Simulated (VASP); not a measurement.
Wanted: the native input for a VASP 6.6.1 run.

```
Task                   : single point
Functional             : PBE
Potentials or basis    : VASP PAW PBE potentials, release 64 (Sr_sv, V_sv, O)
Cutoff                 : 600 eV
k mesh                 : 8 × 8 × 8
Occupations            : gaussian, width 0.05 eV
Spin                   : no spin polarisation
Dipole correction      : no
Further INCAR settings : ALGO = Normal; EDIFF = 1e-06; NBANDS = 28
```

The structure of SrVO3 lies in POSCAR:

```
SrVO3
1.0
    3.8618182155      0.0000000000      0.0000000000
    0.0000000000      3.8618182155      0.0000000000
    0.0000000000      0.0000000000      3.8618182155
Sr V O
1 1 3
Direct
    0.5000000000      0.5000000000      0.5000000000
    0.0000000000      0.0000000000      0.0000000000
    0.5000000000      0.0000000000      0.0000000000
    0.0000000000      0.5000000000      0.0000000000
    0.0000000000      0.0000000000      0.5000000000
```

The input as run:

INCAR

```
SYSTEM = SrVO3
PREC = Accurate
ENCUT = 600
EDIFF = 1E-6
ISMEAR = 0
SIGMA = 0.05
LREAL = .FALSE.
LASPH = .TRUE.
NELM = 120
ALGO = Normal
ISIF = 2
LWAVE = .FALSE.
LCHARG = .TRUE.
GGA = PE
LELF = .TRUE.
LVHAR = .TRUE.
NBANDS = 28
GGA_COMPAT = .FALSE.
```

KPOINTS

```
Automatic mesh
0
G
  8 8 8
  0 0 0
```

Potentials or basis: VASP PAW PBE potentials, release 64 (Sr_sv, V_sv, O).

Run with:

```console
$ cat potpaw_PBE.64/Sr_sv/POTCAR potpaw_PBE.64/V_sv/POTCAR potpaw_PBE.64/O/POTCAR > POTCAR
$ mpirun -np 1 vasp_std > vasp.out
```

It gave:

```json
{
 "Pressure": "0.1 GPa",
 "Band gap on the k mesh": "zero (an odd number of electrons rules out a gap without spin polarisation)"
}
```

Caveat: an odd number of electrons without spin polarisation forces a metal; a magnetic or distorted state may lie lower; the run has no spin polarisation; semilocal functionals often make such compounds metallic where correlation or magnetic order opens a gap, which also shifts bond lengths.

It took 52 s on 1 thread of Intel(R) Xeon(R) Processor (Emerald Rapids) (shared host), peak memory 0.22 GiB.
